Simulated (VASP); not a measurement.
# Mn (Pm-3m) in VASP: a series of runs, part 2 of 2

VASP 6.6.1.

## 5. Single point, r2SCAN

This run uses another cell than the first one, of 11.54 Å³/atom, 0.962 times its volume.

File POSCAR:

```
Mn
1.0
    2.2595922788      0.0000000000      0.0000000000
    0.0000000000      2.2595922788      0.0000000000
    0.0000000000      0.0000000000      2.2595922788
Mn
1
Direct
    0.0000000000      0.0000000000      0.0000000000
```

File INCAR.step1:

```
SYSTEM = Mn
PREC = Accurate
ENCUT = 520
ISMEAR = -1
SIGMA = 0.1
LREAL = .FALSE.
LASPH = .TRUE.
NELM = 60
NBANDS = 12
GGA = PE
ALGO = Normal
EDIFF = 1E-4
LWAVE = .TRUE.
LCHARG = .FALSE.
```

File INCAR.step2:

```
SYSTEM = Mn
PREC = Accurate
ENCUT = 520
EDIFF = 1E-7
ISMEAR = -1
SIGMA = 0.1
LREAL = .FALSE.
LASPH = .TRUE.
NELM = 60
ALGO = Normal
ISIF = 2
LWAVE = .FALSE.
LCHARG = .FALSE.
METAGGA = R2SCAN
LMIXTAU = .TRUE.
NBANDS = 12
ISTART = 1
```

File KPOINTS:

```
Automatic mesh
0
G
  23 23 23
  0 0 0
```

Potentials or basis: VASP PAW PBE potentials, release 64 (Mn_pv).

Command:

```console
> cat potpaw_PBE.64/Mn_pv/POTCAR > POTCAR
> cp INCAR.step1 INCAR
> mpirun -np 1 vasp_std > vasp.out
> cp INCAR.step2 INCAR
> mpirun -np 1 vasp_std > vasp.out
```

OUTCAR:

```text
SYSTEM = Mn
   PREC = Accurate
   ENCUT = 520
   EDIFF = 1E-7
   ISMEAR = -1
   LREAL = .FALSE.
   LASPH = .TRUE.
   NELM = 60
   ISIF = 2
   METAGGA = R2SCAN
   ISTART = 1

 ion  position               nearest neighbor table
   1  0.000  0.000  0.000-

  LATTYP: Found a simple cubic cell.
 ALAT       =     2.2595922788

  Lattice vectors:

 A1 = (   2.2595922788,   0.0000000000,   0.0000000000)
 A2 = (   0.0000000000,   2.2595922788,   0.0000000000)
 A3 = (   0.0000000000,   0.0000000000,   2.2595922788)

Analysis of symmetry for initial positions (statically):
=====================================================================
 Subroutine PRICEL returns:
 Original cell was already a primitive cell.

 Routine SETGRP: Setting up the symmetry group for a
 simple cubic supercell.

 Subroutine GETGRP returns: Found 48 space group operations
 (whereof 48 operations were pure point group operations)
 out of a pool of 48 trial point group operations.

The static configuration has the point symmetry O_h .

Analysis of symmetry for dynamics (positions and initial velocities):
=====================================================================
 Subroutine PRICEL returns:
 Original cell was already a primitive cell.

 Routine SETGRP: Setting up the symmetry group for a
 simple cubic supercell.

 Subroutine GETGRP returns: Found 48 space group operations
 (whereof 48 operations were pure point group operations)
 out of a pool of 48 trial point group operations.

The dynamic configuration has the point symmetry O_h .

 Subroutine INISYM returns: Found 48 space group operations
 (whereof 48 operations are pure point group operations),
 and found     1 'primitive' translations

----------------------------------------------------------------------------------------

                                     Primitive cell

[... 113 lines left out ...]
   METAGGA = R2SCAN    functional components
   LHFCALC =     F    Hartree Fock is set to
   AEXX    =    0.0000 exact exchange contribution
   IVDW    =     0    specifies the selected vdW correction
   LEPSILON=     F    determine dielectric tensor
   LRPA    =     F    only Hartree local field effects (RPA)
 non-spin polarized calculation
  energy-cutoff  :      520.00
  volume of cell :       11.54
 maximum number of plane-waves:       320
 NGX is ok and might be reduce to    18
   NGX =  9   NGY =  9   NGZ =  9

 number of electron      13.0000026 magnetization

 Free energy of the ion-electron system (eV)
  ---------------------------------------------------
  ext. energy  EPLUGINS =         0.00000000
  ---------------------------------------------------
  free energy    TOTEN  =       -13.39043882 eV

  energy without entropy =      -13.33609108  energy(sigma->0) =      -13.36326495

 E-fermi :   9.8819     XC(G=0): -14.7209

 val. band max:        9.8816919321   @ k =   0.4783   0.1739   0.0000
 cond. band min:       9.8837504751   @ k =   0.4348   0.3478   0.0870
 fundamental gap:      0.0020585430
 Fermi energy:         9.8819145406

 k-point     1 :       0.0000    0.0000    0.0000
  band No.  band energies     occupation
      1     -39.6678      2.00000
      2     -39.6678      2.00000
      3     -39.6678      2.00000
      4       1.1992      2.00000
      5       5.6948      2.00000
      6       5.6948      2.00000
      7      11.7146      0.00000
      8      11.7146      0.00000
      9      11.7147      0.00000
     10      31.6454      0.00000
     11      31.6454      0.00000
     12      31.6454      0.00000
[... 331 lines left out ...]
 k-point    24 :       0.0870    0.0870    0.0000
  band No.  band energies     occupation
      1     -39.7409      2.00000
      2     -39.7317      2.00000
      3     -39.6551      2.00000
      4       1.7250      2.00000
      5       5.8645      2.00000
      6       5.9947      2.00000
      7      11.3869      0.00000
      8      11.5379      0.00000
      9      11.5970      0.00000
     10      29.3176      0.00000
     11      29.7453      0.00000
     12      32.4245      0.00000

 [... further k-points ...]

------------------------ aborting loop because EDIFF is reached ----------------------------------------

  FORCE on cell =-STRESS in cart. coord.  units (eV):
  Direction    XX          YY          ZZ          XY          YZ          ZX
  --------------------------------------------------------------------------------------
  -------------------------------------------------------------------------------------
  Total        0.0554683      0.0554683      0.0554683      0.0000000     -0.0000000      0.0000000
  in kB        7.7030991      7.7030991      7.7030991      0.0000000     -0.0000000      0.0000000
  external PRESSURE =       7.7030991 kB  Pullay stress =       0.0000000 kB

 VOLUME and BASIS-vectors are now :
 -----------------------------------------------------------------------------
  energy-cutoff  :      520.00
  volume of cell :       11.54
      direct lattice vectors                 reciprocal lattice vectors
     2.259592279  0.000000000  0.000000000     0.442557717  0.000000000  0.000000000
     0.000000000  2.259592279  0.000000000     0.000000000  0.442557717  0.000000000
     0.000000000  0.000000000  2.259592279     0.000000000  0.000000000  0.442557717

 POSITION                                       TOTAL-FORCE (eV/Angst)
 -----------------------------------------------------------------------------------
      0.00000      0.00000      0.00000         0.000000      0.000000      0.000000
 -----------------------------------------------------------------------------------
    total drift:                               -0.000000      0.000000      0.000000

  FREE ENERGIE OF THE ION-ELECTRON SYSTEM (eV)
  ---------------------------------------------------
  free  energy   TOTEN  =       -13.3904388191 eV

  energy  without entropy=      -13.3360910808  energy(sigma->0) =      -13.36326495
```

Wall time 2 min (1 thread of Intel Xeon Platinum 8259CL at 2.50GHz (Skylake/Cascade Lake), shared host); peak memory 0.16 GiB.

What came out:

```yaml
Free_energy: -13.3904 eV
Pressure: 0.8 GPa
```

Caveat: the PAW data sets were made with another functional, which shifts forces and pressure a little; the run has no spin polarisation. Spin polarisation is off, so any magnetic state and its effect on volume and gap are missing.

## 6. Overview

| cell | k mesh | gap on the mesh (eV) | pressure (GPa) |
| --- | --- | --- | --- |
| a = 2.289 Å, 1 atom | 16 × 16 × 16 | none | -7.8 |
| a = 2.318 Å, 1 atom | 16 × 16 × 16 | none | -14.8 |
| a = 2.347 Å, 1 atom | 16 × 16 × 16 | none | -20.3 |
| a = 2.260 Å, 1 atom | 23 × 23 × 23 | none | 0.8 |

Alike in all rows: task single point; level r2SCAN; potentials or basis VASP PAW PBE potentials, release 64 (Mn_pv); no spin polarisation; cutoff (eV) 520; smearing fermi-dirac 0.1 eV.

Caveats: the PAW data sets were made with another functional, which shifts forces and pressure a little; the run has no spin polarisation.

Total energies depend on the potentials used, so only differences within one code and one set of settings carry meaning.
